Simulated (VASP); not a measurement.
Write the native input for VASP 6.6.1 that does the following.

| Quantity | Value |
| --- | --- |
| Task | single point |
| Functional | LDA |
| Potentials or basis | VASP PAW LDA potentials, release 64 (Zn, Se, H) |
| Cutoff | 400 eV |
| k mesh | 1 × 1 × 1, shifted |
| Occupations | fermi-dirac, width 0.01 eV |
| Spin | collinear spin |
| Fixed moment | 1 μB |
| Dipole correction | no |
| Further INCAR settings | LREAL = Auto; ALGO = Normal; EDIFF = 1e-06; NBANDS = 164 |

The structure of Zn15HSe16 (a cell with a defect) (V_Zn-H) lies in POSCAR:

```
Zn15HSe16
1.0
   -5.6648850000      5.6648850000     -5.6648850000
    5.6648850000      5.6648850000      5.6648850000
    5.6648850000     -5.6648850000     -5.6648850000
Zn Se H
15 16 1
Direct
    0.0025196984     -0.0103440586      0.0021139658
    0.0029981064      0.2522544873      0.7393255955
    0.0094122075      0.5074720843      0.5048147983
    0.0103191914      0.7560136899      0.2571639028
    0.2482356363     -0.0002859965      0.7495247518
    0.2549439332      0.2614860337      0.5023301420
    0.2548586380      0.7519515254      0.0101471693
    0.4952471143     -0.0028253785      0.4965645566
    0.5056434568      0.2660749103      0.2530559513
    0.5063574005      0.5033700029      0.0166880409
    0.4955391414      0.7463957701      0.7467064173
    0.7490403964      0.0012455948      0.2499572551
    0.7427375810      0.2560844645      0.0055307691
    0.7492078289      0.5002886704      0.7508749763
    0.7370160573      0.7386677245      0.4878987797
    0.0032337503      0.0050655973      0.2554891096
   -0.0190613590      0.2301969311     -0.0201854375
    0.0031933426      0.5054806913      0.7542953277
   -0.0032312617      0.7522186122      0.5016685568
    0.2563245033      0.0037925702      0.0054019637
    0.2567020510      0.2556997269      0.7537222474
    0.2509360721      0.5055991627      0.4921146231
    0.2512138735      0.7425563871      0.2550429243
    0.5011645808      0.0028372950      0.7527323901
    0.5007467960      0.2519830395      0.4994745830
    0.4763663635      0.5009868845      0.2508132350
    0.5009233858      0.7496236266      0.0016219109
    0.7490602578     -0.0000263232      0.4998728747
    0.7537609734      0.2555159768      0.2565005294
    0.7541100124      0.5071577169      0.0052636062
    0.7492058098      0.7501226051      0.7493932946
    0.1365037095      0.3797716165      0.1295834547
```

These files were run (other wordings do the same):

INCAR

```
  ALGO = Normal
  EDIFF = 1E-6
  ENCUT = 400
  GGA = CA
  GGA_COMPAT = F
  ISIF = 2
  ISMEAR = -1
  ISPIN = 2
  LASPH = T
  LCHARG = F
  LORBIT = 11
  LREAL = Auto
  LWAVE = F
  MAGMOM = 0 0 0.01 0.01 0 0.01 0.01 0.01 0.01 0.01 0.01 0 0 0 0 0.02 0 0.02 0.01 0.03 0.03 0.14 0.14 0.01 0.03 0.06 0.03 0.01 0.01 0.01 0.01 0
  NBANDS = 164
  NELM = 200
  NUPDOWN = 1.0
  PREC = Accurate
  SIGMA = 0.01
```

KPOINTS

```
Automatic mesh
0
Gamma
  1 1 1
  0.25 0.25 0.25
```

Potentials or basis: VASP PAW LDA potentials, release 64 (Zn, Se, H).

Launch:

```console
$ cat potpaw_LDA.64/Zn/POTCAR potpaw_LDA.64/Se/POTCAR potpaw_LDA.64/H/POTCAR > POTCAR
$ mpirun -np 1 vasp_std > vasp.out
```

It gave:

The pressure is -3.3 GPa. The largest force is 0.332 eV/Å and the net moment is 1.00 μB per cell. The site moments are Zn +0.00, +0.01; Se +0.02, +0.01, +0.03, +0.14, +0.06; H -0.00 μB and the valence electrons inside the program's atomic spheres are Zn 10.78, 10.77; Se 3.88, 3.92, 3.89, 3.84, 3.83, 3.85; H 0.51.

Caveat: the k points lie up to 0.78 Å⁻¹ apart; the total moment is fixed, so each spin has its own Fermi level.

Wall time 6.4 min on 1 thread of Intel(R) Xeon(R) Platinum 8259CL CPU @ 2.50GHz (Skylake/Cascade Lake), with other jobs on the host, peak memory 0.52 GiB.
